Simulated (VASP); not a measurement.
# TaN (P-1) in VASP: electric field gradients with LDA

Aim: the electric field gradients of TaN with LDA.

Everything below comes from runs of VASP 6.6.1. Logs are shortened: lines on timing, memory, paths and dates and some standing lists are left out, and cuts for length are marked.

**1. The cell of the first run**

The typed cell holds 6 atoms: a = 5.186 Å, b = 5.230 Å, c = 2.908 Å, α = 90.41°, β = 91.14°, γ = 120.85°.

**2. Electric field gradients, LDA (equal xy, yz and zx shear strains of -2 %)**

File INCAR:

```
SYSTEM = TaN
ALGO = Normal
EDIFF = 1E-8
ENCUT = 520
GGA = CA
GGA_COMPAT = .FALSE.
ISIF = 2
ISMEAR = -1
LASPH = .TRUE.
LCHARG = .FALSE.
LEFG = .TRUE.
LREAL = .FALSE.
LWAVE = .FALSE.
NBANDS = 36
NELM = 120
PREC = Accurate
SIGMA = 0.03
```

File KPOINTS:

```
k-points
0
G
  5 5 8
  0 0 0
```

File POSCAR:

```
TaN
1.0
    5.1849992558     -0.0518499926     -0.0518499926
   -2.6374030386      4.5162660704     -0.0189784145
   -0.0290800000     -0.0290800000      2.9080000000
Ta N
3 3
Direct
    0.0000000000      0.0000000000      0.0000000000
    0.3333333333      0.6666666667      0.5000000000
    0.6666666667      0.3333333333      0.5000000000
    0.5000000000      0.0000000000      0.0000000000
    0.5000000000      0.5000000000      0.0000000000
    0.0000000000      0.5000000000      0.0000000000
```

Potentials or basis: VASP PAW LDA potentials, release 64 (Ta_sv_GW, N).

Launch:

```bash
> cat potpaw_LDA.64/Ta_sv_GW/POTCAR potpaw_LDA.64/N/POTCAR > POTCAR
> mpirun -np 1 vasp_std > vasp.out
```

OUTCAR:

```text
SYSTEM = TaN
   EDIFF = 1E-8
   ENCUT = 520
   GGA = CA
   ISIF = 2
   ISMEAR = -1
   LASPH = .TRUE.
   LREAL = .FALSE.
   NELM = 120
   PREC = Accurate

 ion  position               nearest neighbor table
   1  0.000  0.000  0.000-   3 3.27   2 3.27   3 3.30   2 3.30
   2  0.333  0.667  0.500-   6 2.05   4 2.07   5 2.09   5 2.10   6 2.11   4 2.11   3 2.97   3 2.99
                             3 3.02   1 3.27   1 3.30
   3  0.667  0.333  0.500-   6 2.05   4 2.07   5 2.09   5 2.10   6 2.11   4 2.11   2 2.97   2 2.99
                             2 3.02   1 3.27   1 3.30
   4  0.500  0.000  0.000-   3 2.07   2 2.07   2 2.11   3 2.11
   5  0.500  0.500  0.000-   3 2.09   2 2.09   2 2.10   3 2.10
   6  0.000  0.500  0.000-   2 2.05   3 2.05   2 2.11   3 2.11

  LATTYP: Found a triclinic cell.
 ALAT       =     5.1406491871
 B/A-ratio  =     1.0087281861
 C/A-ratio  =     0.5657438739
 COS(alpha) =     0.0198960208
 COS(beta)  =     0.0274156886
 COS(gamma) =     0.4869832429

  Lattice vectors:

 A1 = (   2.5475962172,   4.4644160778,  -0.0708284071)
 A2 = (   5.1849992558,  -0.0518499926,  -0.0518499926)
 A3 = (   0.0290800000,   0.0290800000,  -2.9080000000)

Analysis of symmetry for initial positions (statically):
=====================================================================
 Subroutine PRICEL returns:
 Original cell was already a primitive cell.

 Routine SETGRP: Setting up the symmetry group for a
 triclinic supercell.

 Subroutine GETGRP returns: Found  2 space group operations
 (whereof  2 operations were pure point group operations)
 out of a pool of  2 trial point group operations.

The static configuration has the point symmetry S_2 .

Analysis of symmetry for dynamics (positions and initial velocities):
=====================================================================
 Subroutine PRICEL returns:
 Original cell was already a primitive cell.

 Routine SETGRP: Setting up the symmetry group for a
 triclinic supercell.

 Subroutine GETGRP returns: Found  2 space group operations
 (whereof  2 operations were pure point group operations)
 out of a pool of  2 trial point group operations.

The dynamic configuration has the point symmetry S_2 .

 Subroutine INISYM returns: Found  2 space group operations
 (whereof  2 operations are pure point group operations),
 and found     1 'primitive' translations

----------------------------------------------------------------------------------------

                                     Primitive cell

  volume of cell :      67.6848

  direct lattice vectors                    reciprocal lattice vectors
     5.184999256 -0.051849993 -0.051849993     0.194028005  0.113321131  0.003073491
    -2.637403039  4.516266070 -0.018978414     0.002249952  0.222745231  0.002249952
    -0.029080000 -0.029080000  2.908000000     0.003474227  0.003474227  0.343948439

  length of vectors
     5.185517730  5.230001356  2.908290785     0.224717582  0.222767957  0.343983531

  position of ions in fractional coordinates (direct lattice)
     0.000000000  0.000000000  0.000000000
     0.333333333  0.666666667  0.500000000
     0.666666667  0.333333333  0.500000000
     0.500000000  1.000000000  0.000000000
     0.500000000  0.500000000  0.000000000
     1.000000000  0.500000000  0.000000000

  ion indices of the primitive-cell ions
   primitive index   ion index
                 1           1
                 2           2
                 3           3
                 4           4
                 5           5
                 6           6

----------------------------------------------------------------------------------------

 KPOINTS: k-points

Automatic generation of k-mesh.
 Grid dimensions read from file:
 generate k-points for:    5    5    8

 Generating k-lattice:
[... 56 lines left out ...]
   ISPIN  =      1    spin polarized calculation?
   LNONCOLLINEAR =      F non collinear calculations
   LSORBIT =      F    spin-orbit coupling
   LASPH  =      T    aspherical Exc in radial PAW
   ENCUT  =  520.0 eV  38.22 Ry    6.18 a.u.   9.64  9.72  5.41*2*pi/ulx,y,z
   NELM   =    120;   NELMIN=  2; NELMDL= -5     # of ELM steps
   EDIFF  = 0.1E-07   stopping-criterion for ELM
   LREAL  =      F    real-space projection
   EDIFFG = 0.1E-06   stopping-criterion for IOM
   NSW    =      0    number of steps for IOM
   IBRION =     -1    ionic relax: 0-MD 1-quasi-New 2-CG
   NFREE  =      0    steps in history (QN), initial steepest desc. (CG)
   ISIF   =      2    stress and relaxation
   ISYM   =      2    0-nonsym 1-usesym 2-fastsym
   POTIM  = 0.5000    time-step for ionic-motion
   TEBEG  =    0.0;   TEEND  =   0.0 temperature during run
   PSTRESS=    0.0 pullay stress
   NELECT =      54.0000    total number of electrons
   NUPDOWN=      -1.0000    fix difference up-down
   EMIN   =  10.00;   EMAX   =-10.00  energy-range for DOS
   EFERMI =   0.00;   METHOD = LEGACY
   ISMEAR =    -1;   SIGMA  =   0.03  broadening in eV -4-tet -1-fermi 0-gaus
   EFERMI_NEDOS =   21; number of points for ismear=-14 and -15
   IALGO  =     38    algorithm
   IMIX   =      4    mixing-type and parameters
     AMIX     =   0.40;   BMIX     =  1.00
     AMIX_MAG =   1.60;   BMIX_MAG =  1.00
  volume/ion in A,a.u.               =      11.28        76.13
  Fermi-wavevector in a.u.,A,eV,Ry     =   1.518363  2.869290 31.367236  2.305427
  Thomas-Fermi vector in A             =   2.627494
   LORBIT       =      0    0 simple, 1 ext, 2 COOP (PROOUT), +10 PAW based schemes
   GGA     = CA    functional components
   LHFCALC =     F    Hartree Fock is set to
   AEXX    =    0.0000 exact exchange contribution
   IVDW    =     0    specifies the selected vdW correction
   LEPSILON=     F    determine dielectric tensor
   LRPA    =     F    only Hartree local field effects (RPA)
 non-spin polarized calculation
  energy-cutoff  :      520.00
  volume of cell :       67.68
 maximum number of plane-waves:      1839
   NGX = 19   NGY = 19   NGZ = 11

 number of electron      54.0000001 magnetization

 Free energy of the ion-electron system (eV)
  ---------------------------------------------------
  ext. energy  EPLUGINS =         0.00000000
  ---------------------------------------------------
  free energy    TOTEN  =       -78.85006329 eV

  energy without entropy =      -78.84686126  energy(sigma->0) =      -78.84846228

 E-fermi :  11.9448     XC(G=0): -13.6649

 val. band max:       11.9411521828   @ k =  -0.0000   0.0000   0.3750
 cond. band min:      11.9503572482   @ k =   0.0000  -0.2000   0.2500
 fundamental gap:      0.0092050654
 Fermi energy:        11.9448200411

 k-point     1 :       0.0000    0.0000    0.0000
  band No.  band energies     occupation
      1     -56.9298      2.00000
      2     -56.8796      2.00000
      3     -56.5886      2.00000
      4     -24.0587      2.00000
      5     -24.0404      2.00000
      6     -23.6560      2.00000
[... 925 lines left out ...]
     35      15.4743      0.00000
     36      15.7543      0.00000

 [... further k-points ...]

------------------------ aborting loop because EDIFF is reached ----------------------------------------

  FORCE on cell =-STRESS in cart. coord.  units (eV):
  Direction    XX          YY          ZZ          XY          YZ          ZX
  --------------------------------------------------------------------------------------
  -------------------------------------------------------------------------------------
  Total       -1.2812927     -1.2151012     -2.1137230      1.0263096      1.7589597      1.7639492
  in kB      -30.3296708    -28.7628419    -50.0342518     24.2939277     41.6365965     41.7547043
  external PRESSURE =     -36.3755881 kB  Pullay stress =       0.0000000 kB

 VOLUME and BASIS-vectors are now :
 -----------------------------------------------------------------------------
  energy-cutoff  :      520.00
  volume of cell :       67.68
      direct lattice vectors                 reciprocal lattice vectors
     5.184999256 -0.051849993 -0.051849993     0.194028005  0.113321131  0.003073491
    -2.637403039  4.516266070 -0.018978414     0.002249952  0.222745231  0.002249952
    -0.029080000 -0.029080000  2.908000000     0.003474227  0.003474227  0.343948439

 POSITION                                       TOTAL-FORCE (eV/Angst)
 -----------------------------------------------------------------------------------
      0.00000      0.00000      0.00000         0.000000     -0.000000     -0.000000
     -0.04448      2.97902      1.42406         0.303876      0.000354      0.029851
      2.56299      1.45632      1.41311        -0.303876     -0.000354     -0.029851
      2.59250     -0.02592     -0.02592        -0.000000     -0.000000     -0.000000
      1.27380      2.23221     -0.03541         0.000000      0.000000     -0.000000
     -1.31870      2.25813     -0.00949        -0.000000     -0.000000      0.000000
 -----------------------------------------------------------------------------------
    total drift:                               -0.000000      0.000000      0.000000

  FREE ENERGIE OF THE ION-ELECTRON SYSTEM (eV)
  ---------------------------------------------------
  free  energy   TOTEN  =       -78.8500632940 eV

  energy  without entropy=      -78.8468612583  energy(sigma->0) =      -78.84846228

 Electric field gradients (V/A^2)
---------------------------------------------------------------------
 ion       V_xx      V_yy      V_zz      V_xy      V_xz      V_yz
---------------------------------------------------------------------
   1     203.640   202.041  -405.681   -21.498   -23.920   -23.489
   2     193.586   194.508  -388.094   -15.989   -56.104   -56.071
   3     193.586   194.508  -388.094   -15.989   -56.104   -56.071
   4      33.262   -28.812    -4.449    -1.454    -0.369    -3.764
   5     -13.451    17.958    -4.506    25.686    -1.506     0.117
   6     -13.075    17.512    -4.437   -27.866    -4.479    -2.704
---------------------------------------------------------------------

 Electric field gradients after diagonalization (V/A^2)
 (convention: |V_zz| > |V_xx| > |V_yy|)
----------------------------------------------------------------------
 ion       V_xx      V_yy      V_zz     asymmetry (V_yy - V_xx)/ V_zz
----------------------------------------------------------------------
   1     224.355   183.234  -407.589       0.101
   2     210.046   188.952  -398.998       0.053
   3     210.046   188.952  -398.998       0.053
   4     -29.416    -3.882    33.298       0.767
   5     -27.934    -4.437    32.371       0.726
   6     -30.613    -3.392    34.005       0.800
----------------------------------------------------------------------

           NMR quadrupolar parameters

 Cq : quadrupolar parameter    Cq=e*Q*V_zz/h
 eta: asymmetry parameters     (V_yy - V_xx)/ V_zz
 Q  : nuclear electric quadrupole moment in mb (millibarn)
----------------------------------------------------------------------
 ion       Cq(MHz)       eta       Q (mb)
----------------------------------------------------------------------
   1      -0.986       0.101       1.000
   2      -0.965       0.053       1.000
   3      -0.965       0.053       1.000
   4       0.081       0.767       1.000
   5       0.078       0.726       1.000
   6       0.082       0.800       1.000
----------------------------------------------------------------------
```

Wall time 7.7 min (1 thread of Intel Xeon Platinum 8488C (Sapphire Rapids), shared host); peak memory 0.31 GiB.

What came out:

| Quantity | Value |
| --- | --- |
| Free energy | -78.8501 eV |
| Pressure | -3.6 GPa |
| Largest force | 0.305 eV/Å |
| Band gap on the k mesh | zero (bands 27 and 28 overlap by 1.90 eV) |
| Largest electric field gradient by atom | Ta -407.6, -399.0 (each value once); N +33.3, +32.4, +34.0 V/Å² |

Forces in eV/Å, atoms in the order of the input:
```
Ta   0.000  0.000  0.000
Ta   0.304  0.000  0.030
Ta  -0.304  0.000 -0.030
N    0.000  0.000  0.000
N    0.000  0.000  0.000
N    0.000  0.000  0.000
```

Stress tensor (GPa, compression positive):
```
-3.03  2.43  4.18
 2.43 -2.88  4.16
 4.18  4.16 -5.00
```

Electric field gradients, principal values (V/Å²):
| atom | least | middle | greatest (by size) |
| --- | --- | --- | --- |
| 1 Ta | 183.234 | 224.355 | -407.589 |
| 2 Ta | 188.952 | 210.046 | -398.998 |
| 3 Ta | 188.952 | 210.046 | -398.998 |
| 4 N | -3.882 | -29.416 | 33.298 |
| 5 N | -4.437 | -27.934 | 32.371 |
| 6 N | -3.392 | -30.613 | 34.005 |

Caveat: the cell differs from its parent crystal (equal xy, yz and zx shear strains of -2 %); the cell stands under tension; without QUAD_EFG the Cq values of the log hold for a quadrupole moment of 1 mb, not for the nuclei; spin-orbit coupling is left out, which moves the levels of the heavy elements.
